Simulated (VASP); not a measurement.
**Ta4C3: single point with PBEsol**

Ta4C3:

```xyz
7
Lattice="1.5516 0.8958 10.1645 -1.5516 0.8958 10.1645 0.0000 -1.7917 10.1645" Properties=species:S:1:pos:R:3 pbc="T T T"
Ta    0.0000    0.0000   11.3854
Ta    0.0000    0.0000   19.0420
Ta    0.0000    0.0000    6.3920
Ta    0.0000    0.0000   24.3240
C     0.0000    0.0000   15.3259
C     0.0000    0.0000   30.3721
C     0.0000    0.0000    2.5779
```

This cell differs from its parent crystal: atom 4 (Ta) moved +0.100 Å along Cartesian [0 0 1].

| Quantity | Value |
| --- | --- |
| Program | VASP 6.6.1 |
| Task | single point |
| Functional | PBEsol |
| Potentials or basis | VASP PAW PBE potentials, release 64 (Ta_pv, C) |
| Cutoff | 520 eV |
| k mesh | 12 × 12 × 12 |
| Occupations | gaussian, width 0.15 eV |
| Spin | no spin polarisation |

| Quantity | Value |
| --- | --- |
| Pressure | 1.7 GPa |
| Largest force | 2.395 eV/Å |
| Band gap on the k mesh | zero (bands 28 and 29 overlap by 0.37 eV) |

Forces in eV/Å, atoms in the order of the input:
```
Ta   0.000  0.000  0.349
Ta   0.000  0.000  0.002
Ta   0.000  0.000  0.606
Ta   0.000  0.000 -2.395
C    0.000  0.000  0.839
C    0.000  0.000 -0.010
C    0.000  0.000  0.610
```

Stress tensor (GPa, compression positive):
```
1.82 0.00 0.00
0.00 1.82 0.00
0.00 0.00 1.42
```

Levels at points of the mesh, in eV from the Fermi level:
```csv
k point,band 26,band 27,band 28,band 29,band 30,band 31
"(0.00, 0.00, 0.00)",-0.61,-0.52,-0.52,0.82,0.82,1.15
"(0.50, 0.00, 0.00)",-1.81,-0.83,-0.39,1.72,2.14,2.43
"(0.50, 0.50, 0.00)",-1.77,-0.89,-0.16,1.18,2.52,3.08
"(0.50, 0.50, 0.50)",-1.19,-0.52,-0.52,0.57,0.57,1.03
```

Run time: 55 min on 1 thread of Intel(R) Xeon(R) 6975P-C (Granite Rapids), with other jobs on the host, peak memory 1.2 GiB.

Caveat: the cell differs from its parent crystal (atom 4 (Ta) moved +0.100 Å along Cartesian [0 0 1]); the PAW data sets were made with another functional, which shifts forces and pressure a little; spin-orbit coupling is left out, which moves the levels of the heavy elements.
